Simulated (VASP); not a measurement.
# Y7C4I8 (a cell with a defect) in VASP: single point with PBEsol

Aim: the single point of Y7C4I8 (a cell with a defect) with PBEsol.

Everything below comes from runs of VASP 6.6.1. Logs are shortened: lines on timing, memory, paths and dates and some standing lists are left out, and cuts for length are marked.

## Step 1: The cell of the first run

The cell holds a defect, 19 atoms: a = 7.631 Å, b = 7.631 Å, c = 10.557 Å, α = 90.00°, β = 90.00°, γ = 120.00°.

## Step 2: Single point, PBEsol (atoms taken out, then relaxed in part)

INCAR

```
PREC = Accurate
ENCUT = 520
EDIFF = 1E-7
ISMEAR = 0
SIGMA = 0.05
LREAL = Auto
LASPH = T
NELM = 100
ALGO = Normal
ISIF = 2
LWAVE = F
LCHARG = F
GGA = PS
NBANDS = 90
```

KPOINTS

```
regular mesh
0
Gamma
  6 6 2
```

POSCAR

```
Y7C4I8
1.0
    3.8155295755      6.6086910827      0.0000000000
    3.8155295756     -6.6086910827      0.0000000000
    0.0000000000      0.0000000000    -10.5574271889
Y C I
7 4 8
Direct
    0.1621909408      0.8310954704      0.8729837214
    0.6689045296      0.3378090592      0.8729837214
    0.6689045296      0.8310954704      0.8729837214
    0.3313458654      0.6626917308      0.1141162949
    0.3313458654      0.1686541346      0.1141162949
    0.8333333333      0.6666666667      0.1337835091
    0.8373082692      0.1686541346      0.1141162949
   -0.0143499409     -0.0286998818      1.0093781152
   -0.0143499409      0.5143499409      1.0093781152
    0.5000000000      0.0000000000      0.9969024039
    0.5286998818      0.5143499409      1.0093781152
    0.1666666667      0.3333333333      0.3194913355
    0.1752248256      0.8376124128      0.3252726164
    0.6623875872      0.3247751744      0.3252726164
    0.6623875872      0.8376124128      0.3252726164
    0.3287434367      0.6574868733      0.6799530045
    0.3287434367      0.1712565633      0.6799530045
    0.8333333333      0.6666666667      0.6681452132
    0.8425131267      0.1712565633      0.6799530045
```

Potentials or basis: VASP PAW PBE potentials, release 64 (Y_sv, C, I).

Started as:

```
> cat potpaw_PBE.64/Y_sv/POTCAR potpaw_PBE.64/C/POTCAR potpaw_PBE.64/I/POTCAR > POTCAR
> mpirun -np 1 vasp_std > vasp.out
```

OUTCAR:

```text
PREC = Accurate
   ENCUT = 520
   EDIFF = 1E-7
   ISMEAR = 0
   LREAL = Auto
   LASPH = T
   NELM = 100
   ISIF = 2
   GGA = PS

 ion  position               nearest neighbor table
   1  0.162  0.831  0.873-   9 2.54   8 2.54  10 2.59  17 3.03  16 3.03  18 3.07   5 3.38   4 3.38
                             6 3.51   2 3.76   3 3.76   2 3.87   3 3.87
   2  0.669  0.338  0.873-   9 2.54  11 2.54  10 2.59  17 3.03  19 3.03  18 3.07   5 3.38   7 3.38
                             6 3.51   1 3.76   3 3.76   1 3.87   3 3.87
   3  0.669  0.831  0.873-   8 2.54  11 2.54  10 2.59  16 3.03  19 3.03  18 3.07   4 3.38   7 3.38
                             6 3.51   1 3.76   2 3.76   1 3.87   2 3.87
   4  0.331  0.663  0.114-   9 2.55  11 2.55  10 2.55  12 3.07  15 3.12  13 3.12   3 3.38   1 3.38
                             7 3.77   5 3.77   6 3.82   6 3.82   7 3.86   5 3.86
   5  0.331  0.169  0.114-   8 2.55  11 2.55  10 2.55  12 3.07  14 3.12  13 3.12   2 3.38   1 3.38
                             7 3.77   4 3.77   6 3.82   6 3.82   7 3.86   4 3.86
   6  0.833  0.667  0.134-  11 2.40   8 2.40   9 2.40  15 3.03  13 3.03  14 3.03   3 3.51   1 3.51
                             2 3.51   4 3.82   7 3.82   5 3.82   5 3.82   4 3.82   7 3.82
   7  0.837  0.169  0.114-   9 2.55   8 2.55  10 2.55  12 3.07  15 3.12  14 3.12   3 3.38   2 3.38
                             4 3.77   5 3.77   6 3.82   6 3.82   4 3.86   5 3.86
   8  0.986  0.971  0.009-   6 2.40   3 2.54   1 2.54   5 2.55   7 2.55
   9  0.986  0.514  0.009-   6 2.40   2 2.54   1 2.54   4 2.55   7 2.55
  10  0.500  0.000  0.997-   7 2.55   4 2.55   5 2.55   1 2.59   2 2.59   3 2.59
  11  0.529  0.514  0.009-   6 2.40   3 2.54   2 2.54   5 2.55   4 2.55
  12  0.167  0.333  0.319-   5 3.07   7 3.07   4 3.07
  13  0.175  0.838  0.325-   6 3.03   5 3.12   4 3.12
  14  0.662  0.325  0.325-   6 3.03   5 3.12   7 3.12
  15  0.662  0.838  0.325-   6 3.03   4 3.12   7 3.12
  16  0.329  0.657  0.680-   3 3.03   1 3.03
  17  0.329  0.171  0.680-   2 3.03   1 3.03
  18  0.833  0.667  0.668-   3 3.07   1 3.07   2 3.07
  19  0.843  0.171  0.680-   3 3.03   2 3.03

  LATTYP: Found a hexagonal cell.
 ALAT       =     7.6310591511
 C/A-ratio  =     1.3834812416

  Lattice vectors:

 A1 = (   3.8155295755,   6.6086910827,   0.0000000000)
 A2 = (   3.8155295756,  -6.6086910827,   0.0000000000)
 A3 = (   0.0000000000,   0.0000000000, -10.5574271889)

Analysis of symmetry for initial positions (statically):
=====================================================================
 Subroutine PRICEL returns:
 Original cell was already a primitive cell.

 Routine SETGRP: Setting up the symmetry group for a
 hexagonal supercell.

 Subroutine GETGRP returns: Found  6 space group operations
 (whereof  2 operations were pure point group operations)
 out of a pool of 24 trial point group operations.

The static configuration has the point symmetry C_1h.
 The point group associated with its full space group is C_3v.

Analysis of symmetry for dynamics (positions and initial velocities):
=====================================================================
 Subroutine PRICEL returns:
 Original cell was already a primitive cell.

 Routine SETGRP: Setting up the symmetry group for a
 hexagonal supercell.

 Subroutine GETGRP returns: Found  6 space group operations
 (whereof  2 operations were pure point group operations)
 out of a pool of 24 trial point group operations.

The dynamic configuration has the point symmetry C_1h.
 The point group associated with its full space group is C_3v.

 Subroutine INISYM returns: Found  6 space group operations
 (whereof  2 operations are pure point group operations),
 and found     1 'primitive' translations

----------------------------------------------------------------------------------------

                                     Primitive cell

  volume of cell :     532.4249

  direct lattice vectors                    reciprocal lattice vectors
     3.815529575  6.608691083  0.000000000     0.131043408  0.075657947  0.000000000
     3.815529576 -6.608691083  0.000000000     0.131043408 -0.075657947  0.000000000
     0.000000000  0.000000000-10.557427189     0.000000000  0.000000000 -0.094720047

  length of vectors
     7.631059151  7.631059151 10.557427189     0.151315894  0.151315894  0.094720047

  position of ions in fractional coordinates (direct lattice)
     0.162190941  0.831095470  0.872983721
[... 52 lines left out ...]
     0.021840568  0.012609658  0.000000000     0.166666667  0.000000000  0.000000000
     0.021840568 -0.012609658  0.000000000     0.000000000  0.166666667  0.000000000
     0.000000000  0.000000000 -0.047360024     0.000000000  0.000000000  0.500000000

  Length of vectors
     0.025219316  0.025219316  0.047360024

  Shift w.r.t. Gamma in fractional coordinates (k-lattice)
     0.000000000  0.000000000  0.000000000

 Subroutine IBZKPT returns following result:
 ===========================================

 Found     14 irreducible k-points:

 Following reciprocal coordinates:
            Coordinates               Weight
  0.000000  0.000000  0.000000      1.000000
  0.166667  0.000000  0.000000      6.000000
  0.333333  0.000000  0.000000      6.000000
  0.500000  0.000000  0.000000      3.000000
  0.166667  0.166667  0.000000      6.000000
  0.333333  0.166667  0.000000     12.000000
  0.333333  0.333333  0.000000      2.000000
  0.000000  0.000000  0.500000      1.000000
  0.166667  0.000000  0.500000      6.000000
  0.333333  0.000000  0.500000      6.000000
  0.500000  0.000000  0.500000      3.000000
  0.166667  0.166667  0.500000      6.000000
  0.333333  0.166667  0.500000     12.000000
  0.333333  0.333333  0.500000      2.000000
   k-points           NKPTS =     14   k-points in BZ     NKDIM =     14   number of bands    NBANDS=     90
   number of dos      NEDOS =    301   number of ions     NIONS =     19
   total plane-waves  NPLWV = 288000
   dimension x,y,z NGX =    60 NGY =   60 NGZ =   80
   dimension x,y,z NGXF=   120 NGYF=  120 NGZF=  160
   ions per type =               7   4   8
   NGX,Y,Z   is equivalent  to a cutoff of  13.07, 13.07, 12.60 a.u.
   NGXF,Y,Z  is equivalent  to a cutoff of  26.14, 26.14, 25.19 a.u.
 SYSTEM =  unknown system
   PREC   = accura    normal or accurate (medium, high low for compatibility)
   ISTART =      0    job   : 0-new  1-cont  2-samecut
   ICHARG =      2    charge: 1-file 2-atom 10-const
   ISPIN  =      1    spin polarized calculation?
   LNONCOLLINEAR =      F non collinear calculations
   LSORBIT =      F    spin-orbit coupling
   LASPH  =      T    aspherical Exc in radial PAW
   ENCUT  =  520.0 eV  38.22 Ry    6.18 a.u.  14.19 14.19 19.63*2*pi/ulx,y,z
   NELM   =    100;   NELMIN=  2; NELMDL= -5     # of ELM steps
   EDIFF  = 0.1E-06   stopping-criterion for ELM
   LREAL  =      T    real-space projection
   EDIFFG = 0.1E-05   stopping-criterion for IOM
   NSW    =      0    number of steps for IOM
   IBRION =     -1    ionic relax: 0-MD 1-quasi-New 2-CG
   NFREE  =      0    steps in history (QN), initial steepest desc. (CG)
   ISIF   =      2    stress and relaxation
   ISYM   =      2    0-nonsym 1-usesym 2-fastsym
   POTIM  = 0.5000    time-step for ionic-motion
   TEBEG  =    0.0;   TEEND  =   0.0 temperature during run
   PSTRESS=    0.0 pullay stress
   NELECT =     149.0000    total number of electrons
   NUPDOWN=      -1.0000    fix difference up-down
   EMIN   =  10.00;   EMAX   =-10.00  energy-range for DOS
   EFERMI =   0.00;   METHOD = LEGACY
   ISMEAR =     0;   SIGMA  =   0.05  broadening in eV -4-tet -1-fermi 0-gaus
   EFERMI_NEDOS =   21; number of points for ismear=-14 and -15
   IALGO  =     38    algorithm
   IMIX   =      4    mixing-type and parameters
     AMIX     =   0.40;   BMIX     =  1.00
     AMIX_MAG =   1.60;   BMIX_MAG =  1.00
  volume/ion in A,a.u.               =      28.02       189.10
  Fermi-wavevector in a.u.,A,eV,Ry     =   1.070822  2.023561 15.601266  1.146661
  Thomas-Fermi vector in A             =   2.206544
   LORBIT       =      0    0 simple, 1 ext, 2 COOP (PROOUT), +10 PAW based schemes
   GGA     = PS    functional components
   LHFCALC =     F    Hartree Fock is set to
   AEXX    =    0.0000 exact exchange contribution
   IVDW    =     0    specifies the selected vdW correction
   LEPSILON=     F    determine dielectric tensor
   LRPA    =     F    only Hartree local field effects (RPA)
 non-spin polarized calculation
 Gauss-broadening in eV      SIGMA  =   0.05
  energy-cutoff  :      520.00
  volume of cell :      532.42
 maximum number of plane-waves:     14352
 NGX is ok and might be reduce to    60

 number of electron     148.9999999 magnetization

 Free energy of the ion-electron system (eV)
  ---------------------------------------------------
  ext. energy  EPLUGINS =         0.00000000
  ---------------------------------------------------
  free energy    TOTEN  =      -114.15500985 eV

  energy without entropy =     -114.14561141  energy(sigma->0) =     -114.15031063

 E-fermi :   3.3275     XC(G=0):  -9.3341

 val. band max:        3.3215020234   @ k =   0.3333   0.3333   0.0000
 cond. band min:       3.3534330209   @ k =   0.1667   0.1667   0.5000
 fundamental gap:      0.0319309975
 Fermi energy:         3.3274912408

 k-point     1 :       0.0000    0.0000    0.0000
  band No.  band energies     occupation
      1     -38.1015      2.00000
      2     -38.0815      2.00000
      3     -38.0815      2.00000
      4     -37.9671      2.00000
      5     -37.9526      2.00000
      6     -37.9526      2.00000
[... 1235 lines left out ...]
     85       6.8497      0.00000
     86       7.2516      0.00000
 [bands above 86 left out]

------------------------ aborting loop because EDIFF is reached ----------------------------------------

  FORCE on cell =-STRESS in cart. coord.  units (eV):
  Direction    XX          YY          ZZ          XY          YZ          ZX
  --------------------------------------------------------------------------------------
  -------------------------------------------------------------------------------------
  Total       -2.5487417     -2.5487417     -0.5288264      0.0000000      0.0000000      0.0000000
  in kB       -7.6696940     -7.6696940     -1.5913488      0.0000000      0.0000000      0.0000000
  external PRESSURE =      -5.6435789 kB  Pullay stress =       0.0000000 kB

 VOLUME and BASIS-vectors are now :
 -----------------------------------------------------------------------------
  energy-cutoff  :      520.00
  volume of cell :      532.42
      direct lattice vectors                 reciprocal lattice vectors
     3.815529575  6.608691083  0.000000000     0.131043408  0.075657947  0.000000000
     3.815529576 -6.608691083  0.000000000     0.131043408 -0.075657947  0.000000000
     0.000000000  0.000000000-10.557427189     0.000000000  0.000000000 -0.094720047

 POSITION                                       TOTAL-FORCE (eV/Angst)
 -----------------------------------------------------------------------------------
      3.78991     -4.42058     -9.21646         0.003029      0.001749     -0.008818
      3.84115      2.18811     -9.21646        -0.003029      0.001749     -0.008818
      5.72329     -1.07187     -9.21646         0.000000     -0.003497     -0.008818
      3.79278     -2.18976     -1.20477         0.001834     -0.001059     -0.001108
      1.90776      1.07518     -1.20477        -0.000000      0.002118     -0.001108
      5.72329      1.10145     -1.41241        -0.000000      0.000000      0.005866
[... 11 lines left out ...]
      5.72329      1.10145     -7.05389        -0.000000      0.000000     -0.001113
      3.86807      4.43613     -7.17855         0.002124      0.001226      0.002870
 -----------------------------------------------------------------------------------
    total drift:                               -0.000000     -0.000000      0.019313

  FREE ENERGIE OF THE ION-ELECTRON SYSTEM (eV)
  ---------------------------------------------------
  free  energy   TOTEN  =      -114.1550098451 eV

  energy  without entropy=     -114.1456114146  energy(sigma->0) =     -114.15031063
```

Wall time 25 min (1 thread of AMD EPYC 7R13 (Zen 3), shared host); peak memory 0.84 GiB.

What came out:

```
Free energy            : -114.1550 eV
Pressure               : -0.6 GPa
Largest force          : 0.010 eV/Å
Band gap on the k mesh : zero (an odd number of electrons rules out a gap without spin polarisation)
```

Forces on the atoms (eV/Å):
```
Y    0.003  0.002 -0.009
Y   -0.003  0.002 -0.009
Y    0.000 -0.003 -0.009
Y    0.002 -0.001 -0.001
Y    0.000  0.002 -0.001
Y    0.000  0.000  0.006
Y   -0.002 -0.001 -0.001
C   -0.003  0.002  0.009
C    0.000 -0.004  0.009
C    0.000  0.000 -0.001
C    0.003  0.002  0.009
I    0.000  0.000  0.005
I    0.000  0.000 -0.005
I    0.000  0.000 -0.005
I    0.000  0.000 -0.005
I   -0.002  0.001  0.003
I    0.000 -0.002  0.003
I    0.000  0.000 -0.001
I    0.002  0.001  0.003
```

Stress tensor (GPa, compression positive):
```
-0.77  0.00  0.00
 0.00 -0.77  0.00
 0.00  0.00 -0.16
```

Caveat: the cell differs from its parent crystal (atoms taken out, then relaxed in part); the PAW data sets were made with another functional, which shifts forces and pressure a little; spin-orbit coupling is left out, which moves the levels of the heavy elements; an odd number of electrons without spin polarisation forces a metal; a magnetic or distorted state may lie lower.

The gap in the log of VASP goes by the Fermi energy; the results here count the filled bands.